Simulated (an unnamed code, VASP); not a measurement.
WSe2 in VASP and in the unnamed code

```xyz
6
Lattice="-3.2712 0.0000 0.0000 -1.6356 -2.8329 0.0000 -3.2713 -1.8887 13.2207" Properties=species:S:1:pos:R:3 pbc="T T T"
W    -1.6356   -0.9443    7.4472
W    -3.2712   -1.8886    0.8369
Se   -1.6356   -0.9443   12.3836
Se   -3.2712   -1.8886    5.7733
Se   -1.6356   -0.9443    2.5108
Se   -3.2712   -1.8886    9.1211
```

Alike in both runs: task single point; functional PBEsol; k mesh 9 × 9 × 2; occupations gaussian, width 0.05 eV; no spin polarisation.

```csv
,VASP,unnamed code
version,VASP 6.6.1,unnamed code
potentials or method,"VASP PAW PBE potentials, release 64 (W_sv, Se)","scalar-relativistic, plane waves, PAW"
plane-wave cutoff (eV),520,420
valence electrons in the cell,52,92
```

The unnamed code gave:

| Quantity | Value |
| --- | --- |
| gap on the k mesh at the Fermi level (eV) | 0.67 |
| least direct gap on the mesh (eV) | 0.94 |
| rms of the force components (eV/Å) | 17.195 |

Question: Estimate VASP's values.

Answer: gap on the k mesh at the Fermi level (eV): 0.65; least direct gap on the mesh (eV): 0.92; rms of the force components (eV/Å): 17.115.

VASP's potentials were made for PBE, not for PBEsol. Atom by atom the forces differ by 0.087 eV/Å (rms over components). VASP's potentials hold 52 valence electrons a cell and the unnamed code's 92, so a difference there can come from the potentials and not from the codes.

Neither program's run includes spin-orbit coupling.

Cost of the runs:

- unnamed code: 26 s of wall time on 2 threads of an AMD EPYC 7R43 (Zen 3), started by `dft run input.yaml --threads 2 --pin off --max-ram 5120MiB --backend cpu --events-out ev --progress --plain --runs-dir out`.

Each time is that of a single run on a host shared with other jobs, which can slow it. A run may also have computed things that aren't shown. The unnamed code was a development build. These times show the scale of the cost.
